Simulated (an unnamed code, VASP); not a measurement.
WSe2: VASP beside the unnamed code

File INCAR:

```
PREC = Accurate
ENCUT = 520
EDIFF = 1E-7
ISMEAR = 0
SIGMA = 0.02
LREAL = F
LASPH = T
NELM = 80
ALGO = Normal
ISIF = 2
LWAVE = F
LCHARG = F
GGA = PE
NBANDS = 35
```

Contents of KPOINTS:

```
regular mesh
0
Gamma
  9 9 2
```

The input POSCAR:

```
WSe2
1.0
    3.4384240568     -0.0010617130     -0.0165892663
   -1.7201314989      2.9876892776     -0.0010724722
   -0.1203425964     -0.0784633728     24.8088669227
W Se
2 4
Direct
    0.6363979667      0.3673389932      0.1328153382
    0.3520016047      0.6482804318      0.8599553014
    0.3212828599      0.6333187767      0.2153197495
    0.6853445764      0.3525931145      0.9292697248
    0.3425259758      0.6543152096      0.0698806176
    0.6624452764      0.3441499939      0.7927596839
```

Input for the unnamed code:

```yaml
crystal:
  lattice:
    - [3.4384240568, -0.001061713, -0.0165892663]
    - [-1.7201314989, 2.9876892776, -0.0010724722]
    - [-0.1203425964, -0.0784633728, 24.8088669227]
  atoms:
    - { symbol: W, position: [0.6363979667, 0.3673389932, 0.1328153382] }
    - { symbol: W, position: [0.3520016047, 0.6482804318, 0.8599553014] }
    - { symbol: Se, position: [0.3212828599, 0.6333187767, 0.2153197495] }
    - { symbol: Se, position: [0.6853445764, 0.3525931145, 0.9292697248] }
    - { symbol: Se, position: [0.3425259758, 0.6543152096, 0.0698806176] }
    - { symbol: Se, position: [0.6624452764, 0.3441499939, 0.7927596839] }
basis:
  ecutwfc: 420
kpoints:
  mp_grid: { grid: [9, 9, 2] }
hamiltonian:
  xc: pbe
scf:
  occupations: { method: gaussian, width: 0.02 }
output:
  forces: true
  stress: true
  eigenvalues: true
  populations: true
```

Change from the starting cell: all atoms moved at random, cell strained at random.

Alike in both runs: task single point; functional PBE; k mesh 9 × 9 × 2; occupations gaussian, width 0.02 eV; no spin polarisation.

|  | VASP | unnamed code |
| --- | --- | --- |
| version | VASP 6.6.1 | unnamed code |
| potentials or method | VASP PAW PBE potentials, release 64 (W_sv, Se) | scalar-relativistic, plane waves, PAW |
| plane-wave cutoff (eV) | 520 | 420 |
| valence electrons in the cell | 52 | 92 |

```csv
,VASP,unnamed code,unnamed code less VASP
gap on the k mesh at the Fermi level (eV),0.65,0.65,+0.005
least direct gap on the mesh (eV),0.92,0.92,+0.004
rms of the force components (eV/Å),1.821,1.817,-0.0045
```

Atom by atom the forces differ by 0.016 eV/Å (rms over components). The functional is the same, so the differences come from potentials, cutoffs and numerics. VASP's potentials hold 52 valence electrons a cell and the unnamed code's 92, so a difference there can come from the potentials and not from the codes.

Spin-orbit coupling is off throughout.
